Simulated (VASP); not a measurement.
A run of VASP 6.6.1 is set up as follows.

Contents of INCAR:

```
SYSTEM = Ca
  ALGO = Fast
  EDIFF = 1E-7
  EDIFFG = -0.01
  ENCUT = 600
  GGA = PS
  IBRION = 2
  ISIF = 3
  ISMEAR = 0
  LASPH = .True.
  LCHARG = .False.
  LREAL = .False.
  LWAVE = .False.
  NELM = 100
  NSW = 80
  PREC = Accurate
  SIGMA = 0.1
```

File KPOINTS:

```
k-points
0
Gamma
  12 12 8
  0 0 0
```

The input POSCAR:

```
Ca
1.0
    3.8470254502      0.0000000000      0.0000000000
   -1.9235127251      3.3316217689      0.0000000000
    0.0000000000      0.0000000000      6.3438924666
Ca
2
Direct
    0.3333333333      0.6666666667      0.2500000000
    0.6666666667      0.3333333333      0.7500000000
```

Potentials or basis: VASP PAW PBE potentials, release 64 (Ca_sv).

Launch:

```bash
$ cat potpaw_PBE.64/Ca_sv/POTCAR > POTCAR
$ mpirun -np 1 vasp_std > vasp.out
```

(1) What does it give for the band gap on the k mesh?

(2) What does it give for the relaxed cell?

Answers

(1) zero (bands 10 and 11 overlap by 0.46 eV).

(2) a = 3.851 Å, b = 3.851 Å, c = 6.346 Å, α = 90.00°, β = 90.00°, γ = 120.00°.

The PBEsol cell relaxation behind this (2 atoms in its input) took 5 min on one MPI rank of Intel Xeon 6975P-C (Granite Rapids). The host was shared, so the time is rough.
